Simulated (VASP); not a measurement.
# MgO (Fm-3m) in VASP: single point with PBEsol

Aim: the single point of MgO with PBEsol.

All numbers are computed with VASP 6.6.1; they aren't measurements. Logs are shortened: lines on timing, memory, paths and dates and some standing lists are left out, and cuts for length are marked.

**The experiment to reproduce.**

From “Electronic structure of alkaline earth and post-transition metal oxides”, 2009, arxiv:0908.1581, for a bulk crystal of MgO: band gap 7.83 eV.

The runs below are set against these values where they give the same quantity.

### Step 1. The cell of the first run

The structure is cubic, space group Fm-3m (No. 225). The conventional cell has a = 4.215 Å, b = 4.215 Å, c = 4.215 Å, α = 90.00°, β = 90.00°, γ = 90.00°. Within 2.8 Å of Mg (site symmetry m-3m) lie 6 O at 2.11 Å. O (site symmetry m-3m) has 6 Mg at 2.11 Å within 2.8 Å.

### Step 2. Single point, PBEsol

Contents of INCAR:

```
ALGO = Normal ; EDIFF = 1E-6
ENCUT = 600 ; GGA = PS
GGA_COMPAT = F ; ISIF = 2
ISMEAR = 0 ; LASPH = T
LCHARG = F ; LREAL = F
LWAVE = F ; NBANDS = 11
NELM = 120 ; PREC = Accurate
SIGMA = 0.02
```

Contents of KPOINTS:

```
k-points
0
Gamma
  10 10 10
```

Contents of POSCAR:

```
MgO
1.0
    0.0000000000      2.1074622359      2.1074622359
    2.1074622359      0.0000000000      2.1074622359
    2.1074622359      2.1074622359      0.0000000000
Mg O
1 1
Direct
    0.0000000000      0.0000000000      0.0000000000
    0.5000000000      0.5000000000      0.5000000000
```

Potentials or basis: VASP PAW PBE potentials, release 64 (Mg, O).

Launch:

```sh
> cat potpaw_PBE.64/Mg/POTCAR potpaw_PBE.64/O/POTCAR > POTCAR
> mpirun -np 1 vasp_std > vasp.out
```

OUTCAR:

```text
EDIFF = 1E-6
   ENCUT = 600
   GGA = PS
   ISIF = 2
   ISMEAR = 0
   LASPH = T
   LREAL = F
   NELM = 120
   PREC = Accurate

 ion  position               nearest neighbor table
   1  0.000  0.000  0.000-   2 2.11   2 2.11   2 2.11   2 2.11   2 2.11   2 2.11
   2  0.500  0.500  0.500-   1 2.11   1 2.11   1 2.11   1 2.11   1 2.11   1 2.11

  LATTYP: Found a face centered cubic cell.
 ALAT       =     4.2149244718

  Lattice vectors:

 A1 = (   0.0000000000,   2.1074622359,   2.1074622359)
 A2 = (   2.1074622359,   0.0000000000,   2.1074622359)
 A3 = (   2.1074622359,   2.1074622359,   0.0000000000)

Analysis of symmetry for initial positions (statically):
=====================================================================
 Subroutine PRICEL returns:
 Original cell was already a primitive cell.

 Routine SETGRP: Setting up the symmetry group for a
 face centered cubic supercell.

 Subroutine GETGRP returns: Found 48 space group operations
 (whereof 48 operations were pure point group operations)
 out of a pool of 48 trial point group operations.

The static configuration has the point symmetry O_h .

Analysis of symmetry for dynamics (positions and initial velocities):
=====================================================================
 Subroutine PRICEL returns:
 Original cell was already a primitive cell.

 Routine SETGRP: Setting up the symmetry group for a
 face centered cubic supercell.

 Subroutine GETGRP returns: Found 48 space group operations
 (whereof 48 operations were pure point group operations)
 out of a pool of 48 trial point group operations.

The dynamic configuration has the point symmetry O_h .

 Subroutine INISYM returns: Found 48 space group operations
 (whereof 48 operations are pure point group operations),
 and found     1 'primitive' translations

----------------------------------------------------------------------------------------

                                     Primitive cell

  volume of cell :      18.7202

  direct lattice vectors                    reciprocal lattice vectors
     0.000000000  2.107462236  2.107462236    -0.237252175  0.237252175  0.237252175
     2.107462236  0.000000000  2.107462236     0.237252175 -0.237252175  0.237252175
     2.107462236  2.107462236  0.000000000     0.237252175  0.237252175 -0.237252175

  length of vectors
     2.980401676  2.980401676  2.980401676     0.410932822  0.410932822  0.410932822

  position of ions in fractional coordinates (direct lattice)
     0.000000000  0.000000000  0.000000000
     0.500000000  0.500000000  0.500000000

  ion indices of the primitive-cell ions
   primitive index   ion index
                 1           1
                 2           2

----------------------------------------------------------------------------------------

 KPOINTS: k-points

Automatic generation of k-mesh.
 Grid dimensions read from file:
 generate k-points for:   10   10   10

 Generating k-lattice:

  Cartesian coordinates                     Fractional coordinates (reciprocal lattice)
    -0.023725218  0.023725218  0.023725218     0.100000000  0.000000000  0.000000000
     0.023725218 -0.023725218  0.023725218     0.000000000  0.100000000  0.000000000
     0.023725218  0.023725218 -0.023725218     0.000000000  0.000000000  0.100000000

  Length of vectors
     0.041093282  0.041093282  0.041093282

  Shift w.r.t. Gamma in fractional coordinates (k-lattice)
     0.000000000  0.000000000  0.000000000

 Subroutine IBZKPT returns following result:
 ===========================================

 Found     47 irreducible k-points:

 Following reciprocal coordinates:
            Coordinates               Weight
  0.000000  0.000000  0.000000      1.000000
  0.100000  0.000000  0.000000      8.000000
  0.200000  0.000000  0.000000      8.000000
  0.300000  0.000000  0.000000      8.000000
  0.400000  0.000000  0.000000      8.000000
  0.500000  0.000000  0.000000      4.000000
[... 16 lines left out ...]
  0.300000  0.300000  0.000000      6.000000
  0.400000  0.300000  0.000000     24.000000
 [... further k-points ...]
   k-points           NKPTS =     47   k-points in BZ     NKDIM =     47   number of bands    NBANDS=     11
   number of dos      NEDOS =    301   number of ions     NIONS =      2
   total plane-waves  NPLWV =  13824
   dimension x,y,z NGX =    24 NGY =   24 NGZ =   24
   dimension x,y,z NGXF=    48 NGYF=   48 NGZF=   48
   ions per type =               1   1
   NGX,Y,Z   is equivalent  to a cutoff of  13.39, 13.39, 13.39 a.u.
   NGXF,Y,Z  is equivalent  to a cutoff of  26.77, 26.77, 26.77 a.u.
 SYSTEM =  unknown system
   PREC   = accura    normal or accurate (medium, high low for compatibility)
   ISTART =      0    job   : 0-new  1-cont  2-samecut
   ICHARG =      2    charge: 1-file 2-atom 10-const
   ISPIN  =      1    spin polarized calculation?
   LNONCOLLINEAR =      F non collinear calculations
   LSORBIT =      F    spin-orbit coupling
   LASPH  =      T    aspherical Exc in radial PAW
   ENCUT  =  600.0 eV  44.10 Ry    6.64 a.u.   5.95  5.95  5.95*2*pi/ulx,y,z
   NELM   =    120;   NELMIN=  2; NELMDL= -5     # of ELM steps
   EDIFF  = 0.1E-05   stopping-criterion for ELM
   LREAL  =      F    real-space projection
   EDIFFG = 0.1E-04   stopping-criterion for IOM
   NSW    =      0    number of steps for IOM
   IBRION =     -1    ionic relax: 0-MD 1-quasi-New 2-CG
   NFREE  =      0    steps in history (QN), initial steepest desc. (CG)
   ISIF   =      2    stress and relaxation
   ISYM   =      2    0-nonsym 1-usesym 2-fastsym
   POTIM  = 0.5000    time-step for ionic-motion
   TEBEG  =    0.0;   TEEND  =   0.0 temperature during run
   PSTRESS=    0.0 pullay stress
   NELECT =       8.0000    total number of electrons
   NUPDOWN=      -1.0000    fix difference up-down
   EMIN   =  10.00;   EMAX   =-10.00  energy-range for DOS
   EFERMI =   0.00;   METHOD = LEGACY
   ISMEAR =     0;   SIGMA  =   0.02  broadening in eV -4-tet -1-fermi 0-gaus
   EFERMI_NEDOS =   21; number of points for ismear=-14 and -15
   IALGO  =     38    algorithm
   IMIX   =      4    mixing-type and parameters
     AMIX     =   0.40;   BMIX     =  1.00
     AMIX_MAG =   1.60;   BMIX_MAG =  1.00
  volume/ion in A,a.u.               =       9.36        63.16
  Fermi-wavevector in a.u.,A,eV,Ry     =   1.233110  2.330239 20.688466  1.520559
  Thomas-Fermi vector in A             =   2.367853
   LORBIT       =      0    0 simple, 1 ext, 2 COOP (PROOUT), +10 PAW based schemes
   GGA     = PS    functional components
   LHFCALC =     F    Hartree Fock is set to
   AEXX    =    0.0000 exact exchange contribution
   IVDW    =     0    specifies the selected vdW correction
   LEPSILON=     F    determine dielectric tensor
   LRPA    =     F    only Hartree local field effects (RPA)
 non-spin polarized calculation
 Gauss-broadening in eV      SIGMA  =   0.02
  energy-cutoff  :      600.00
  volume of cell :       18.72
 maximum number of plane-waves:       636
   NGX = 11   NGY = 11   NGZ = 11

 number of electron       8.0000005 magnetization

 Free energy of the ion-electron system (eV)
  ---------------------------------------------------
  ext. energy  EPLUGINS =         0.00000000
  ---------------------------------------------------
  free energy    TOTEN  =       -12.51539852 eV

  energy without entropy =      -12.51539852  energy(sigma->0) =      -12.51539852

 E-fermi :   3.1415     XC(G=0): -11.3001

 val. band max:        3.0502301546   @ k =   0.0000   0.0000   0.0000
 cond. band min:       7.6661505489   @ k =   0.0000   0.0000   0.0000
 fundamental gap:      4.6159203944
 Fermi energy:         3.1414523324

 k-point     1 :       0.0000    0.0000    0.0000
  band No.  band energies     occupation
      1     -14.1443      2.00000
      2       3.0502      2.00000
      3       3.0502      2.00000
      4       3.0502      2.00000
      5       7.6662      0.00000
      6      18.6731      0.00000
      7      18.6731      0.00000
      8      18.6731      0.00000
      9      22.5098      0.00000
     10      24.3914      0.00000
     11      24.3914      0.00000

 k-point     2 :       0.1000    0.0000    0.0000
  band No.  band energies     occupation
      1     -14.0370      2.00000
      2       2.3871      2.00000
      3       2.9817      2.00000
      4       2.9817      2.00000
      5       8.3007      0.00000
      6      17.4120      0.00000
      7      18.9138      0.00000
      8      18.9138      0.00000
      9      23.6639      0.00000
     10      23.6639      0.00000
     11      24.1861      0.00000

 k-point     3 :       0.2000    0.0000    0.0000
  band No.  band energies     occupation
      1     -13.7418      2.00000
      2       1.0511      2.00000
      3       2.8084      2.00000
      4       2.8084      2.00000
      5       9.4936      0.00000
      6      15.9045      0.00000
      7      19.4022      0.00000
      8      19.4022      0.00000
      9      22.9681      0.00000
     10      22.9681      0.00000
     11      25.1402      0.00000

 k-point     4 :       0.3000    0.0000    0.0000
  band No.  band energies     occupation
      1     -13.3422      2.00000
      2      -0.2831      2.00000
      3       2.6050      2.00000
      4       2.6050      2.00000
      5      10.4089      0.00000
      6      15.2403      0.00000
      7      19.5285      0.00000
      8      19.5285      0.00000
      9      23.4000      0.00000
     10      23.4000      0.00000
     11      24.5430      0.00000
[... 239 lines left out ...]
 k-point    22 :      -0.2000    0.2000    0.0000
  band No.  band energies     occupation
      1     -13.2235      2.00000
      2      -0.0836      2.00000
      3       1.6932      2.00000
      4       2.6014      2.00000
      5      11.3794      0.00000
      6      14.7778      0.00000
      7      18.0230      0.00000
      8      20.6971      0.00000
      9      21.3479      0.00000
     10      24.2373      0.00000
     11      27.7106      0.00000

 k-point    23 :       0.3000    0.3000    0.0000
  band No.  band energies     occupation
      1     -13.1362      2.00000
      2      -0.1405      2.00000
      3       2.1019      2.00000
      4       2.1019      2.00000
      5      11.7967      0.00000
      6      13.2845      0.00000
      7      17.3368      0.00000
      8      20.8234      0.00000
      9      20.8234      0.00000
     10      27.0524      0.00000
     11      30.2983      0.00000

 k-point    24 :       0.4000    0.3000    0.0000
  band No.  band energies     occupation
      1     -12.8835      2.00000
      2      -0.5701      2.00000
      3       1.7301      2.00000
      4       1.9533      2.00000
      5      12.4987      0.00000
      6      13.0500      0.00000
      7      16.5092      0.00000
      8      21.0687      0.00000
      9      21.2727      0.00000
     10      27.7888      0.00000
     11      29.9013      0.00000

 [... further k-points ...]
[... 5 lines left out ...]
  --------------------------------------------------------------------------------------
  -------------------------------------------------------------------------------------
  Total       -0.0951244     -0.0951244     -0.0951244      0.0000000      0.0000000      0.0000000
  in kB       -8.1412896     -8.1412896     -8.1412896      0.0000000      0.0000000      0.0000000
  external PRESSURE =      -8.1412896 kB  Pullay stress =       0.0000000 kB

 VOLUME and BASIS-vectors are now :
 -----------------------------------------------------------------------------
  energy-cutoff  :      600.00
  volume of cell :       18.72
      direct lattice vectors                 reciprocal lattice vectors
     0.000000000  2.107462236  2.107462236    -0.237252175  0.237252175  0.237252175
     2.107462236  0.000000000  2.107462236     0.237252175 -0.237252175  0.237252175
     2.107462236  2.107462236  0.000000000     0.237252175  0.237252175 -0.237252175

 POSITION                                       TOTAL-FORCE (eV/Angst)
 -----------------------------------------------------------------------------------
      0.00000      0.00000      0.00000        -0.000000     -0.000000     -0.000000
      2.10746      2.10746      2.10746         0.000000      0.000000      0.000000
 -----------------------------------------------------------------------------------
    total drift:                               -0.000000     -0.000000      0.000000

  FREE ENERGIE OF THE ION-ELECTRON SYSTEM (eV)
  ---------------------------------------------------
  free  energy   TOTEN  =       -12.5153985201 eV

  energy  without entropy=      -12.5153985201  energy(sigma->0) =      -12.51539852
```

Run time: 8.4 s. Hardware: 1 thread of Intel Xeon 8481C, shared host; peak memory 0.14 GiB.

Results:

| Property | Result |
| --- | --- |
| Free energy | -12.5154 eV |
| Pressure | -0.8 GPa |
| Band gap on the k mesh | 4.62 eV |

Caveat: the PAW data sets were made with another functional, which shifts forces and pressure a little.

### Step 3. Comparison with measurements

Step 2. Against the measured gap of MgO, 7.83 eV (quoted in “Electronic structure of alkaline earth and post-transition metal oxides”, 2009, arxiv:0908.1581), the calculated 4.62 eV is off by -3.21 eV. The value is that of PBEsol, without temperature or zero-point motion. Semilocal functionals fall short of measured gaps as a rule.
